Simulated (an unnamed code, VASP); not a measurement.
## TiSi2: VASP beside the unnamed code

Contents of INCAR:

```
SYSTEM = TiSi2
PREC = Accurate ; ENCUT = 520
EDIFF = 1E-6 ; ISMEAR = 0
SIGMA = 0.15 ; LREAL = .False.
LASPH = .True. ; NELM = 60
ALGO = Normal ; ISIF = 2
LWAVE = .False. ; LCHARG = .False.
GGA = PS ; NBANDS = 29
```

The input KPOINTS:

```
regular mesh
0
Gamma
  14 14 12
  0 0 0
```

POSCAR

```
TiSi2
1.0
    1.7419770728     -6.4373685908      0.0000000000
    1.7419770728      6.4373685908      0.0000000000
    0.0000000000      0.0000000000      3.5222833845
Ti Si
2 4
Direct
    0.8975108623      0.1024891377      0.7500000000
    0.1024891377      0.8975108623      0.2500000000
    0.5599809709      0.4400190291      0.7500000000
    0.4400190291      0.5599809709      0.2500000000
    0.2497198722      0.7502801278      0.7500000000
    0.7502801278      0.2497198722      0.2500000000
```

Input for the unnamed code:

```yaml
crystal:
  lattice:
    - [1.7419770728, -6.4373685908, 0.0]
    - [1.7419770728, 6.4373685908, 0.0]
    - [0.0, 0.0, 3.5222833845]
  atoms:
    - { symbol: Ti, position: [0.8975108623, 0.1024891377, 0.75] }
    - { symbol: Ti, position: [0.1024891377, 0.8975108623, 0.25] }
    - { symbol: Si, position: [0.5599809709, 0.4400190291, 0.75] }
    - { symbol: Si, position: [0.4400190291, 0.5599809709, 0.25] }
    - { symbol: Si, position: [0.2497198722, 0.7502801278, 0.75] }
    - { symbol: Si, position: [0.7502801278, 0.2497198722, 0.25] }
basis:
  ecutwfc: 520.0
kpoints:
  mp_grid: { grid: [14, 14, 12] }
hamiltonian:
  xc: pbesol
  pseudopotentials: { kind: paw, paw: { folder: soft_1 } }
scf:
  occupations: { method: gaussian, width: 0.15 }
output:
  forces: true
  stress: true
  eigenvalues: true
```

Change from the starting cell: volume 13.166 Å^3 an atom, stretch along b over the lengths across it, relative to the relaxed cell 0.9736.

Alike in both runs: task single point; functional PBEsol; k mesh 14 × 14 × 12; occupations gaussian, width 0.15 eV; no spin polarisation.

|  | VASP | unnamed code |
| --- | --- | --- |
| version | VASP 6.6.1 | unnamed code |
| potentials or method | VASP PAW PBE potentials, release 64 (Ti_sv, Si) | scalar-relativistic, plane waves, PAW |
| plane-wave cutoff (eV) | 520 | 520 |
| valence electrons in the cell | 40 | 40 |

|  | VASP | unnamed code | unnamed code less VASP |
| --- | --- | --- | --- |
| gap on the k mesh at the Fermi level (eV) | none | none | - |
| pressure (GPa) | 8.8 | 8.7 | -0.15 |
| traceless stress, the component that is largest in VASP (GPa) | 3.58 | 3.63 | +0.046 |
| rms of the force components (eV/Å) | 0.184 | 0.184 | -0.0005 |

VASP's potentials were made for PBE, not for PBEsol, and the unnamed code warns of the same on its side. Atom by atom the forces differ by 0.001 eV/Å (rms over components). A gap of «none» marks a metal or a gap that the smearing closes.

Cost of the runs:

- unnamed code: 30 s of wall time on 4 threads of an Arm Neoverse N1, started by `dft run input.yaml --threads 4 --pin off --max-ram 8192MiB --backend cpu --events-out ev --progress --plain --runs-dir out`.

Each time is that of a single run on a host shared with other jobs, which can slow it. A time includes anything else that the run computed. The unnamed code was a development build.
